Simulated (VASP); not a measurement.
Runs of VASP 6.6.1 on PbSe. The structure is that of space group Fm-3m (No. 225), or close to it. The cells are those of the table. 

```tsv
level	cell	k mesh	gap on the mesh (eV)	pressure (GPa)
r2SCAN	a = 4.369, b = 4.412 Å, angles 59.7, 59.3, 59.7°, 2 atoms	10 × 10 × 10	0.57	0.0
r2SCAN	a = 4.309 Å, angles 60.0°, 2 atoms	10 × 10 × 10	0.53	2.3
r2SCAN	a = 4.387 Å, angles 60.0°, 2 atoms	10 × 10 × 10	0.71	-0.6
r2SCAN	a = 4.368 Å, angles 60.0°, 2 atoms	10 × 10 × 10	0.67	0.0
PBE	a = 4.396 Å, angles 60.0°, 2 atoms	6 × 6 × 6	0.44	0.0
r2SCAN	a = 4.339 Å, angles 60.0°, 2 atoms	10 × 10 × 10	0.60	1.1
r2SCAN	a = 4.468 Å, angles 60.0°, 2 atoms	10 × 10 × 10	(a)	-3.0
r2SCAN	a = 4.396 Å, angles 60.0°, 2 atoms	10 × 10 × 10	0.73	-0.9
r2SCAN	a = 4.397 Å, angles 60.0°, 2 atoms	10 × 10 × 10	0.73	-1.0
r2SCAN	a = 4.426 Å, angles 60.0°, 2 atoms	10 × 10 × 10	(b)	-1.9
```

Alike in all rows: task single point; potentials or basis VASP PAW PBE potentials, release 64 (Pb_d, Se); no spin polarisation; cutoff (eV) 520; smearing gaussian 0.05 eV.

Estimate the missing entries.

(a) 0.86; (b) 0.79.

Caveats: spin-orbit coupling is left out, which moves the levels of the heavy elements; the PAW data sets were made with another functional, which shifts forces and pressure a little (at least some runs); the cell stands under tension (at least some runs).

A k mesh can miss the band edges, and the runs leave out spin-orbit coupling on Pb, Se.

Wall time of the runs with 2 atoms in the input: PBE single point, 9.5 s; r2SCAN single point (9 runs), 46 s to 3.4 min each. They ran on one MPI rank of Intel Xeon 6975P-C (Granite Rapids). Launch command: `mpirun -np 1 vasp_std > vasp.out`. The times give a sense of scale, and aren't a controlled comparison. The hosts were shared with other jobs, which can slow a run.
